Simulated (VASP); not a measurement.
A run of VASP 6.6.1 is set up as follows.

POSCAR

```
Sc
1.0
    0.0000000000      3.2297234870      3.2297234870
    3.2297234870      0.0000000000      3.2297234870
    3.2297234870      3.2297234870      0.0000000000
Sc
2
Direct
    0.0000000000      0.0000000000      0.0000000000
    0.2500000000      0.2500000000      0.2500000000
```

Contents of INCAR.step1:

```
SYSTEM = Sc
PREC = Accurate ; ENCUT = 520
ISMEAR = -1 ; SIGMA = 0.03
LREAL = .FALSE. ; LASPH = .TRUE.
NELM = 60 ; NBANDS = 18
GGA = PE ; ALGO = Normal
EDIFF = 1E-4 ; LWAVE = .TRUE.
LCHARG = .FALSE.
```

INCAR.step2

```
SYSTEM = Sc
PREC = Accurate ; ENCUT = 520
EDIFF = 1E-8 ; ISMEAR = -1
SIGMA = 0.03 ; LREAL = .FALSE.
LASPH = .TRUE. ; NELM = 60
ALGO = Normal ; ISIF = 2
LWAVE = .FALSE. ; LCHARG = .FALSE.
METAGGA = R2SCAN ; LMIXTAU = .TRUE.
LEFG = .TRUE. ; NBANDS = 18
ISTART = 1
```

KPOINTS

```
regular mesh
0
G
  10 10 10
  0 0 0
```

Potentials or basis: VASP PAW PBE potentials, release 64 (Sc_sv).

Run with:

```console
$ cat potpaw_PBE.64/Sc_sv/POTCAR > POTCAR
$ cp INCAR.step1 INCAR
$ mpirun -np 1 vasp_std > vasp.out
$ cp INCAR.step2 INCAR
$ mpirun -np 1 vasp_std > vasp.out
```

Estimate the band gap on the k mesh.

zero (band 11 reaches 2.29 eV, above the bottom of band 12 at 1.76 eV).

Predict the pressure.

-0.7 GPa.

Caveat: without QUAD_EFG the Cq values of the log hold for a quadrupole moment of 1 mb, not for the nuclei; the PAW data sets were made with another functional, which shifts forces and pressure a little.

Cost: the VASP run behind this (2 atoms in its input) took 9.8 min (wall time) on one MPI rank of AMD EPYC 7R13. The host was shared with other jobs.
